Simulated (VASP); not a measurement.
# GdGe3As3 (Pm-3m) in VASP: single point with PBE

Aim: the single point of GdGe3As3 with PBE.

Program: VASP 6.6.1. These are calculated values, not measurements. Logs are shortened: lines on timing, memory, paths and dates and some standing lists are left out, and cuts for length are marked.

### 1 The cell of the first run

The structure is cubic, space group Pm-3m (No. 221). The conventional cell has a = 5.589 Å, b = 5.589 Å, c = 5.589 Å, α = 90.00°, β = 90.00°, γ = 90.00°. Gd (site symmetry m-3m) has 6 Ge at 2.79 Å within 3.7 Å. Ge (site symmetry 4/mmm) has 2 Gd at 2.79 Å and 4 As at 2.79 Å within 3.7 Å. Within 3.7 Å of As (site symmetry 4/mmm) lie 4 Ge at 2.79 Å.

The cell was generated, and may not be a known phase.

### 2 Single point, PBE, collinear spin, ferromagnetic start

File INCAR:

```
PREC     = Accurate       # precision mode
ENCUT    = 520            # plane-wave cutoff, eV
EDIFF    = 1E-7           # SCF threshold, eV
ISMEAR   = 0              # smearing method
SIGMA    = 0.1            # smearing width, eV
LREAL    = False          # projectors in reciprocal space
LASPH    = True           # aspherical terms in the spheres
NELM     = 150            # most SCF steps
ALGO     = Normal         # electronic algorithm
ISIF     = 2              # what is computed and relaxed
LWAVE    = False          # write WAVECAR
LCHARG   = True           # write CHGCAR
ISPIN    = 2              # spin polarisation
MAGMOM   = 7 0 0 0 0 0 0  # initial moments
LORBIT   = 11             # projections on sites
LMAXMIX  = 6              # l up to which the mixer works
GGA      = PE             # functional
LELF     = True           # ELF
LVHAR    = True         
NBANDS   = 50             # bands
```

File KPOINTS:

```
Automatic mesh
0
Gamma
  4 4 4
```

File POSCAR:

```
GdGe3As3
1.0
    5.5888632286      0.0000000000      0.0000000000
    0.0000000000      5.5888632286      0.0000000000
    0.0000000000      0.0000000000      5.5888632286
Gd Ge As
1 3 3
Direct
    0.5000000000      0.5000000000      0.5000000000
    0.0000000000      0.5000000000      0.5000000000
    0.5000000000      0.0000000000      0.5000000000
    0.5000000000      0.5000000000      0.0000000000
    0.5000000000      0.0000000000      0.0000000000
    0.0000000000      0.5000000000      0.0000000000
    0.0000000000      0.0000000000      0.5000000000
```

Potentials or basis: VASP PAW PBE potentials, release 64 (Gd, Ge_d, As).

Started as:

```bash
cat potpaw_PBE.64/Gd/POTCAR potpaw_PBE.64/Ge_d/POTCAR potpaw_PBE.64/As/POTCAR > POTCAR
mpirun -np 1 vasp_std > vasp.out
```

OUTCAR:

```text
PREC = Accurate
   ENCUT = 520
   EDIFF = 1E-7
   ISMEAR = 0
   LREAL = False
   LASPH = True
   NELM = 150
   ISIF = 2
   ISPIN = 2
   LORBIT = 11
   GGA = PE

 ion  position               nearest neighbor table
   1  0.500  0.500  0.500-   2 2.79   3 2.79   4 2.79   4 2.79   3 2.79   2 2.79
   2  0.000  0.500  0.500-   1 2.79   6 2.79   7 2.79   6 2.79   7 2.79   1 2.79
   3  0.500  0.000  0.500-   1 2.79   5 2.79   7 2.79   5 2.79   1 2.79   7 2.79
   4  0.500  0.500  0.000-   1 2.79   5 2.79   6 2.79   1 2.79   5 2.79   6 2.79
   5  0.500  0.000  0.000-   3 2.79   4 2.79   3 2.79   4 2.79
   6  0.000  0.500  0.000-   2 2.79   4 2.79   2 2.79   4 2.79
   7  0.000  0.000  0.500-   2 2.79   3 2.79   2 2.79   3 2.79

  LATTYP: Found a simple cubic cell.
 ALAT       =     5.5888632286

  Lattice vectors:

 A1 = (   5.5888632286,   0.0000000000,   0.0000000000)
 A2 = (   0.0000000000,   5.5888632286,   0.0000000000)
 A3 = (   0.0000000000,   0.0000000000,   5.5888632286)

Analysis of symmetry for initial positions (statically):
=====================================================================
 Subroutine PRICEL returns:
 Original cell was already a primitive cell.

 Routine SETGRP: Setting up the symmetry group for a
 simple cubic supercell.

 Subroutine GETGRP returns: Found 48 space group operations
 (whereof 48 operations were pure point group operations)
 out of a pool of 48 trial point group operations.

The static configuration has the point symmetry O_h .

Analysis of symmetry for dynamics (positions and initial velocities):
=====================================================================
 Subroutine PRICEL returns:
 Original cell was already a primitive cell.

 Routine SETGRP: Setting up the symmetry group for a
 simple cubic supercell.

 Subroutine GETGRP returns: Found 48 space group operations
 (whereof 48 operations were pure point group operations)
 out of a pool of 48 trial point group operations.

The dynamic configuration has the point symmetry O_h .

Analysis of structural, dynamic, and magnetic symmetry:
=====================================================================
 Subroutine PRICEL returns:
 Original cell was already a primitive cell.

 Routine SETGRP: Setting up the symmetry group for a
 simple cubic supercell.

 Subroutine GETGRP returns: Found 48 space group operations
 (whereof 48 operations were pure point group operations)
 out of a pool of 48 trial point group operations.

The overall configuration has the point symmetry O_h .

 Subroutine INISYM returns: Found 48 space group operations
 (whereof 48 operations are pure point group operations),
 and found     1 'primitive' translations

----------------------------------------------------------------------------------------

                                     Primitive cell

  volume of cell :     174.5703

  direct lattice vectors                    reciprocal lattice vectors
     5.588863229  0.000000000  0.000000000     0.178927263  0.000000000  0.000000000
     0.000000000  5.588863229  0.000000000     0.000000000  0.178927263  0.000000000
     0.000000000  0.000000000  5.588863229     0.000000000  0.000000000  0.178927263

  length of vectors
     5.588863229  5.588863229  5.588863229     0.178927263  0.178927263  0.178927263

  position of ions in fractional coordinates (direct lattice)
     0.500000000  0.500000000  0.500000000
     0.000000000  0.500000000  0.500000000
     0.500000000  0.000000000  0.500000000
     0.500000000  0.500000000  0.000000000
     0.500000000  0.000000000  0.000000000
     0.000000000  0.500000000  0.000000000
     0.000000000  0.000000000  0.500000000

  ion indices of the primitive-cell ions
   primitive index   ion index
                 1           1
                 2           2
                 3           3
                 4           4
                 5           5
                 6           6
                 7           7

----------------------------------------------------------------------------------------

 KPOINTS: Automatic mesh

Automatic generation of k-mesh.
 Grid dimensions read from file:
 generate k-points for:    4    4    4

 Generating k-lattice:

  Cartesian coordinates                     Fractional coordinates (reciprocal lattice)
     0.044731816  0.000000000  0.000000000     0.250000000  0.000000000  0.000000000
     0.000000000  0.044731816  0.000000000     0.000000000  0.250000000  0.000000000
     0.000000000  0.000000000  0.044731816     0.000000000  0.000000000  0.250000000

  Length of vectors
     0.044731816  0.044731816  0.044731816

  Shift w.r.t. Gamma in fractional coordinates (k-lattice)
     0.000000000  0.000000000  0.000000000

 Subroutine IBZKPT returns following result:
 ===========================================

 Found     10 irreducible k-points:

 Following reciprocal coordinates:
            Coordinates               Weight
  0.000000  0.000000  0.000000      1.000000
  0.250000  0.000000  0.000000      6.000000
  0.500000  0.000000  0.000000      3.000000
  0.250000  0.250000  0.000000     12.000000
  0.500000  0.250000  0.000000     12.000000
  0.500000  0.500000  0.000000      3.000000
  0.250000  0.250000  0.250000      8.000000
  0.500000  0.250000  0.250000     12.000000
  0.500000  0.500000  0.250000      6.000000
  0.500000  0.500000  0.500000      1.000000
   k-points           NKPTS =     10   k-points in BZ     NKDIM =     10   number of bands    NBANDS=     50
   number of dos      NEDOS =    301   number of ions     NIONS =      7
   total plane-waves  NPLWV =  74088
   dimension x,y,z NGX =    42 NGY =   42 NGZ =   42
   dimension x,y,z NGXF=    84 NGYF=   84 NGZF=   84
   ions per type =               1   3   3
   NGX,Y,Z   is equivalent  to a cutoff of  12.49, 12.49, 12.49 a.u.
   NGXF,Y,Z  is equivalent  to a cutoff of  24.99, 24.99, 24.99 a.u.
 SYSTEM =  unknown system
   PREC   = accura    normal or accurate (medium, high low for compatibility)
   ISTART =      0    job   : 0-new  1-cont  2-samecut
   ICHARG =      2    charge: 1-file 2-atom 10-const
   ISPIN  =      2    spin polarized calculation?
   LNONCOLLINEAR =      F non collinear calculations
   LSORBIT =      F    spin-orbit coupling
   LASPH  =      T    aspherical Exc in radial PAW
   ENCUT  =  520.0 eV  38.22 Ry    6.18 a.u.  10.39 10.39 10.39*2*pi/ulx,y,z
   NELM   =    150;   NELMIN=  2; NELMDL= -5     # of ELM steps
   EDIFF  = 0.1E-06   stopping-criterion for ELM
   LREAL  =      F    real-space projection
   EDIFFG = 0.1E-05   stopping-criterion for IOM
   NSW    =      0    number of steps for IOM
   IBRION =     -1    ionic relax: 0-MD 1-quasi-New 2-CG
   NFREE  =      0    steps in history (QN), initial steepest desc. (CG)
   ISIF   =      2    stress and relaxation
   ISYM   =      2    0-nonsym 1-usesym 2-fastsym
   POTIM  = 0.5000    time-step for ionic-motion
   TEBEG  =    0.0;   TEEND  =   0.0 temperature during run
   PSTRESS=    0.0 pullay stress
   NELECT =      75.0000    total number of electrons
   NUPDOWN=      -1.0000    fix difference up-down
   EMIN   =  10.00;   EMAX   =-10.00  energy-range for DOS
   EFERMI =   0.00;   METHOD = LEGACY
   ISMEAR =     0;   SIGMA  =   0.10  broadening in eV -4-tet -1-fermi 0-gaus
   EFERMI_NEDOS =   21; number of points for ismear=-14 and -15
   IALGO  =     38    algorithm
   IMIX   =      4    mixing-type and parameters
     AMIX     =   0.40;   BMIX     =  1.00
     AMIX_MAG =   1.60;   BMIX_MAG =  1.00
  volume/ion in A,a.u.               =      24.94       168.29
  Fermi-wavevector in a.u.,A,eV,Ry     =   1.235298  2.334375 20.761965  1.525961
  Thomas-Fermi vector in A             =   2.369953
   LORBIT       =     11    0 simple, 1 ext, 2 COOP (PROOUT), +10 PAW based schemes
   GGA     = PE    functional components
   LHFCALC =     F    Hartree Fock is set to
   AEXX    =    0.0000 exact exchange contribution
   IVDW    =     0    specifies the selected vdW correction
   LEPSILON=     F    determine dielectric tensor
   LRPA    =     F    only Hartree local field effects (RPA)
 spin polarized calculation
 Gauss-broadening in eV      SIGMA  =   0.10
  energy-cutoff  :      520.00
  volume of cell :      174.57
 maximum number of plane-waves:      4713
 NGX is ok and might be reduce to    42

 number of electron      74.9999951 magnetization       7.1425617

 Free energy of the ion-electron system (eV)
  ---------------------------------------------------
  ext. energy  EPLUGINS =         0.00000000
  ---------------------------------------------------
  free energy    TOTEN  =       -36.57874186 eV

  energy without entropy =      -36.54906954  energy(sigma->0) =      -36.56390570

 E-fermi :   3.8051     XC(G=0):  -9.7774

 val. band max:        3.7933546444   @ k =   0.0000   0.0000   0.0000
 cond. band min:       3.8062499746   @ k =   0.5000   0.2500   0.0000
 fundamental gap:      0.0128953302
 Fermi energy:         3.8050866175

 spin component 1

 k-point     1 :       0.0000    0.0000    0.0000
  band No.  band energies     occupation
      1     -40.9007      1.00000
      2     -20.7297      1.00000
      3     -20.7297      1.00000
      4     -20.7206      1.00000
      5     -20.7091      1.00000
      6     -20.7091      1.00000
[... 41 lines left out ...]
     48       7.7984      0.00000
     49       7.7984      0.00000
[... 466 lines left out ...]
     48       5.0625      0.00000
     49       5.0625      0.00000
 Fermi energy:         3.8050866175

 spin component 2

 k-point     1 :       0.0000    0.0000    0.0000
  band No.  band energies     occupation
      1     -37.7903      1.00000
      2     -20.7304      1.00000
      3     -20.7304      1.00000
      4     -20.7213      1.00000
      5     -20.7097      1.00000
      6     -20.7097      1.00000
[... 41 lines left out ...]
     48       8.5852      0.00000
     49       8.5852      0.00000
[... 466 lines left out ...]
     48       5.5230      0.00000
     49       5.5230      0.00000
 [bands above 49 left out]

------------------------ aborting loop because EDIFF is reached ----------------------------------------

  FORCE on cell =-STRESS in cart. coord.  units (eV):
  Direction    XX          YY          ZZ          XY          YZ          ZX
  --------------------------------------------------------------------------------------
  -------------------------------------------------------------------------------------
  Total        0.0236225      0.0236225      0.0236225      0.0000000     -0.0000000      0.0000000
  in kB        0.2168032      0.2168032      0.2168032      0.0000000     -0.0000000      0.0000000
  external PRESSURE =       0.2168032 kB  Pullay stress =       0.0000000 kB

 VOLUME and BASIS-vectors are now :
 -----------------------------------------------------------------------------
  energy-cutoff  :      520.00
  volume of cell :      174.57
      direct lattice vectors                 reciprocal lattice vectors
     5.588863229  0.000000000  0.000000000     0.178927263  0.000000000  0.000000000
     0.000000000  5.588863229  0.000000000     0.000000000  0.178927263  0.000000000
     0.000000000  0.000000000  5.588863229     0.000000000  0.000000000  0.178927263

 POSITION                                       TOTAL-FORCE (eV/Angst)
 -----------------------------------------------------------------------------------
      2.79443      2.79443      2.79443         0.000000      0.000000      0.000000
      0.00000      2.79443      2.79443         0.000000      0.000000      0.000000
      2.79443      0.00000      2.79443         0.000000      0.000000      0.000000
      2.79443      2.79443      0.00000         0.000000      0.000000      0.000000
      2.79443      0.00000      0.00000         0.000000      0.000000      0.000000
      0.00000      2.79443      0.00000         0.000000      0.000000      0.000000
      0.00000      0.00000      2.79443         0.000000      0.000000      0.000000
 -----------------------------------------------------------------------------------
    total drift:                                0.000000     -0.000000     -0.000000

  FREE ENERGIE OF THE ION-ELECTRON SYSTEM (eV)
  ---------------------------------------------------
  free  energy   TOTEN  =       -36.5787418558 eV

  energy  without entropy=      -36.5490695411  energy(sigma->0) =      -36.56390570

 total charge

# of ion       s       p       d       f       tot
--------------------------------------------------
    1        2.060   5.599   0.647   7.023  15.328
    2        1.217   1.064  10.003   0.000  12.284
    3        1.217   1.064  10.003   0.000  12.284
    4        1.217   1.064  10.003   0.000  12.284
    5        1.316   1.248   0.024   0.000   2.589
    6        1.316   1.248   0.024   0.000   2.589
    7        1.316   1.248   0.024   0.000   2.589
--------------------------------------------------
tot          9.657  12.535  30.730   7.023  59.945

 magnetization (x)

# of ion       s       p       d       f       tot
--------------------------------------------------
    1        0.002  -0.074   0.082   6.752   6.762
    2       -0.005   0.002   0.002   0.000  -0.001
    3       -0.005   0.002   0.002   0.000  -0.001
    4       -0.005   0.002   0.002   0.000  -0.001
    5        0.003   0.009   0.000   0.000   0.013
    6        0.003   0.009   0.000   0.000   0.013
    7        0.003   0.009   0.000   0.000   0.013
--------------------------------------------------
tot         -0.003  -0.041   0.090   6.752   6.797
```

Wall time 8.2 min (1 thread of Intel Xeon Platinum 8488C (Sapphire Rapids), shared host); peak memory 0.41 GiB.

What came out:

```
Free energy                                           : -36.5787 eV
Pressure                                              : 0.0 GPa
Net moment                                            : 7.14 μB per cell
Site moments                                          : Gd +6.76; Ge -0.00; As +0.01 μB
Valence electrons inside the program's atomic spheres : Gd 15.33; Ge 12.28; As 2.59
```

Caveat: spin-orbit coupling is left out, which moves the levels of the heavy elements; a cell with one magnetic atom can't hold antiferromagnetic order, which such compounds often take; semilocal functionals describe open f shells poorly, which spoils levels, moments and volumes. The state reached can hang on the start; a lower one may exist.
